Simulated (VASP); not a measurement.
# Pb in VASP: single point with LDA

Aim: the single point of Pb with LDA.

Program: VASP 6.6.1. These are calculated values, not measurements. Logs are shortened: lines on timing, memory, paths and dates and some standing lists are left out, and cuts for length are marked.

## 1. The cell of the first run

The cell holds a slab with vacuum, 3 atoms: a = 3.565 Å, b = 3.565 Å, c = 25.217 Å, α = 90.00°, β = 90.00°, γ = 120.00°.

## 2. Single point, LDA

Contents of INCAR:

```
SYSTEM = Pb
ALGO = Normal
DIPOL = 0.5 0.5 0.380
EDIFF = 1E-6
ENCUT = 400
GGA_COMPAT = .FALSE.
IDIPOL = 3
ISIF = 2
ISMEAR = 1
LASPH = .TRUE.
LCHARG = .FALSE.
LDIPOL = .TRUE.
LREAL = .FALSE.
LWAVE = .FALSE.
NBANDS = 28
NELM = 120
NELMDL = -8
PREC = Accurate
SIGMA = 0.1
```

Contents of KPOINTS:

```
k-points
0
G
  12 12 1
  0 0 0
```

Contents of POSCAR:

```
Pb
1.0
    3.5648895438      0.0000000000      0.0000000000
   -1.7824447719      3.0872849066      0.0000000000
    0.0000000000      0.0000000000     25.2173687089
Pb
3
Direct
    0.0000000000      0.0000000000      0.2775864556
    0.6666666667      0.3333333333      0.3779188195
    0.3333333333      0.6666666667      0.4839160869
```

Potentials or basis: VASP PAW LDA potentials, release 64 (Pb_d).

Run with:

```bash
cat potpaw_LDA.64/Pb_d/POTCAR > POTCAR
mpirun -np 1 vasp_std > vasp.out
```

OUTCAR:

```text
SYSTEM = Pb
   EDIFF = 1E-6
   ENCUT = 400
   ISIF = 2
   ISMEAR = 1
   LASPH = .TRUE.
   LREAL = .FALSE.
   NELM = 120
   NELMDL = -8
   PREC = Accurate

 ion  position               nearest neighbor table
   1  0.000  0.000  0.278-   2 3.26   2 3.26   2 3.26
   2  0.667  0.333  0.378-   1 3.26   1 3.26   1 3.26   3 3.37   3 3.37   3 3.37
   3  0.333  0.667  0.484-   2 3.37   2 3.37   2 3.37

  LATTYP: Found a hexagonal cell.
 ALAT       =     3.5648895438
 C/A-ratio  =     7.0738148824

  Lattice vectors:

 A1 = (   3.5648895438,   0.0000000000,   0.0000000000)
 A2 = (  -1.7824447719,   3.0872849066,   0.0000000000)
 A3 = (   0.0000000000,   0.0000000000,  25.2173687089)

Analysis of symmetry for initial positions (statically):
=====================================================================
 Subroutine PRICEL returns:
 Original cell was already a primitive cell.

 Routine SETGRP: Setting up the symmetry group for a
 hexagonal supercell.

 Subroutine GETGRP returns: Found  6 space group operations
 (whereof  6 operations were pure point group operations)
 out of a pool of 24 trial point group operations.

The static configuration has the point symmetry C_3v.

Analysis of symmetry for dynamics (positions and initial velocities):
=====================================================================
 Subroutine PRICEL returns:
 Original cell was already a primitive cell.

 Routine SETGRP: Setting up the symmetry group for a
 hexagonal supercell.

 Subroutine GETGRP returns: Found  6 space group operations
 (whereof  6 operations were pure point group operations)
 out of a pool of 24 trial point group operations.

The dynamic configuration has the point symmetry C_3v.

 Subroutine INISYM returns: Found  6 space group operations
 (whereof  6 operations are pure point group operations),
 and found     1 'primitive' translations

----------------------------------------------------------------------------------------

                                     Primitive cell

  volume of cell :     277.5381

  direct lattice vectors                    reciprocal lattice vectors
     3.564889544  0.000000000  0.000000000     0.280513600  0.161954603  0.000000000
    -1.782444772  3.087284907  0.000000000     0.000000000  0.323909205  0.000000000
     0.000000000  0.000000000 25.217368709     0.000000000  0.000000000  0.039655208

  length of vectors
     3.564889544  3.564889544 25.217368709     0.323909205  0.323909205  0.039655208
[... 83 lines left out ...]
   ISIF   =      2    stress and relaxation
   ISYM   =      2    0-nonsym 1-usesym 2-fastsym
   POTIM  = 0.5000    time-step for ionic-motion
   TEBEG  =    0.0;   TEEND  =   0.0 temperature during run
   PSTRESS=    0.0 pullay stress
   NELECT =      42.0000    total number of electrons
   NUPDOWN=      -1.0000    fix difference up-down
   EMIN   =  10.00;   EMAX   =-10.00  energy-range for DOS
   EFERMI =   0.00;   METHOD = LEGACY
   ISMEAR =     1;   SIGMA  =   0.10  broadening in eV -4-tet -1-fermi 0-gaus
   EFERMI_NEDOS =   21; number of points for ismear=-14 and -15
   IALGO  =     38    algorithm
   IMIX   =      4    mixing-type and parameters
     AMIX     =   0.40;   BMIX     =  1.00
     AMIX_MAG =   1.60;   BMIX_MAG =  1.00
  volume/ion in A,a.u.               =      92.51       624.31
  Fermi-wavevector in a.u.,A,eV,Ry     =   0.872403  1.648602 10.355214  0.761087
  Thomas-Fermi vector in A             =   1.991647
   LORBIT       =      0    0 simple, 1 ext, 2 COOP (PROOUT), +10 PAW based schemes
   GGA     = CA    functional components
   LHFCALC =     F    Hartree Fock is set to
   AEXX    =    0.0000 exact exchange contribution
   IVDW    =     0    specifies the selected vdW correction
   LEPSILON=     F    determine dielectric tensor
   LRPA    =     F    only Hartree local field effects (RPA)
 non-spin polarized calculation
 Methfessel and Paxton  Order N= 1 SIGMA  =   0.10
  energy-cutoff  :      400.00
  volume of cell :      277.54
 maximum number of plane-waves:      5064
 NGX is ok and might be reduce to    24

 dipolmoment           0.000000      0.000000      0.023144 electrons x Angstroem

 number of electron      41.9999993 magnetization

 dipolmoment           0.000000      0.000000     -0.004335 electrons x Angstroem

 Free energy of the ion-electron system (eV)
  ---------------------------------------------------
  ext. energy  EPLUGINS =         0.00000000
  ---------------------------------------------------
  free energy    TOTEN  =       -12.09420142 eV

  energy without entropy =      -12.09191275  energy(sigma->0) =      -12.09343853

 E-fermi :  -0.3575     XC(G=0):  -3.9854

 val. band max:       -0.3641925380   @ k =   0.3333   0.2500   0.0000
 cond. band min:      -0.2628979513   @ k =   0.3333   0.0833   0.0000
 fundamental gap:      0.1012945867
 Fermi energy:        -0.3575496329

 k-point     1 :       0.0000    0.0000    0.0000
  band No.  band energies     occupation
      1     -17.3585      2.00000
      2     -17.3332      2.00000
      3     -17.3327      2.00000
      4     -17.3327      2.00000
      5     -17.2789      2.00000
      6     -17.2789      2.00000
[... 578 lines left out ...]
     27       2.9242      0.00000
     28       6.3233      0.00000

------------------------ aborting loop because EDIFF is reached ----------------------------------------

 vacuum level on the upper side and lower side of the slab       (xc-potential included)        -0.185        -0.118

  FORCE on cell =-STRESS in cart. coord.  units (eV):
  Direction    XX          YY          ZZ          XY          YZ          ZX
  --------------------------------------------------------------------------------------
  -------------------------------------------------------------------------------------
  Total       -1.3003375     -1.3003375     -1.1836833      0.0000000      0.0000000      0.0000000
  in kB       -7.5066144     -7.5066144     -6.8331908      0.0000000      0.0000000      0.0000000
  external PRESSURE =      -7.2821399 kB  Pullay stress =       0.0000000 kB

 VOLUME and BASIS-vectors are now :
 -----------------------------------------------------------------------------
  energy-cutoff  :      400.00
  volume of cell :      277.54
      direct lattice vectors                 reciprocal lattice vectors
     3.564889544  0.000000000  0.000000000     0.280513600  0.161954603  0.000000000
    -1.782444772  3.087284907  0.000000000     0.000000000  0.323909205  0.000000000
     0.000000000  0.000000000 25.217368709     0.000000000  0.000000000  0.039655208

 POSITION                                       TOTAL-FORCE (eV/Angst)
 -----------------------------------------------------------------------------------
      0.00000      0.00000      7.00000         0.000000     -0.000000      0.074879
      1.78244      1.02909      9.53012         0.000000     -0.000000      0.276100
     -0.00000      2.05819     12.20309        -0.000000      0.000000     -0.350979
 -----------------------------------------------------------------------------------
    total drift:                                0.000000      0.000000     -0.000129

  FREE ENERGIE OF THE ION-ELECTRON SYSTEM (eV)
  ---------------------------------------------------
  free  energy   TOTEN  =       -12.0942014219 eV

  energy  without entropy=      -12.0919127526  energy(sigma->0) =      -12.09343853

 vacuum level on the upper side and lower side of the slab         3.416         3.484
```

OSZICAR:

```text
N       E                     dE             d eps       ncg     rms          rms(c)
DAV:   1     0.415920362104E+03    0.41592E+03   -0.17056E+04  1168   0.108E+03
DAV:   2     0.239869973255E+02   -0.39193E+03   -0.38741E+03  1172   0.367E+02
DAV:   3    -0.108632603749E+02   -0.34850E+02   -0.34620E+02  1312   0.153E+02
DAV:   4    -0.122070596425E+02   -0.13438E+01   -0.13423E+01  1280   0.415E+01
[... 18 lines left out ...]
DAV:  23    -0.120941966336E+02   -0.47713E-05   -0.52549E-07   792   0.708E-03    0.604E-04
DAV:  24    -0.120941981072E+02   -0.14736E-05   -0.18828E-07   804   0.783E-03    0.209E-04
DAV:  25    -0.120941998606E+02   -0.17534E-05   -0.10894E-07   780   0.280E-03    0.229E-04
DAV:  26    -0.120942010651E+02   -0.12046E-05   -0.55783E-08   796   0.427E-03    0.170E-04
DAV:  27    -0.120942014219E+02   -0.35682E-06   -0.13451E-08   784   0.214E-03
   1 F= -.12094201E+02 E0= -.12093439E+02  d E =-.228867E-02
```

It took 2.1 min on 1 thread of AMD EPYC 7R13 (Zen 3), shared host; peak memory 0.23 GiB.

Results:

| Property | Result |
| --- | --- |
| Free energy | -12.0942 eV |
| Largest force | 0.351 eV/Å |
| Band gap on the k mesh | zero (bands 21 and 22 overlap by 3.84 eV) |

Forces in eV/Å, atoms in the order of the input:
```
Pb   0.000  0.000  0.075
Pb   0.000  0.000  0.276
Pb   0.000  0.000 -0.351
```

Levels at points of the mesh, in eV from the Fermi level:
```
           k point  band 19  band 20  band 21  band 22  band 23  band 24
(0.00, 0.00, 0.00)    -2.84     0.10     2.87     3.72     4.37     4.51
(0.50, 0.00, 0.00)    -3.73    -2.43    -2.14     1.28     1.62     1.86
```

Caveat: spin-orbit coupling is left out, which moves the levels of the heavy elements.

The gap in the log of VASP goes by the Fermi energy; the results here count the filled bands.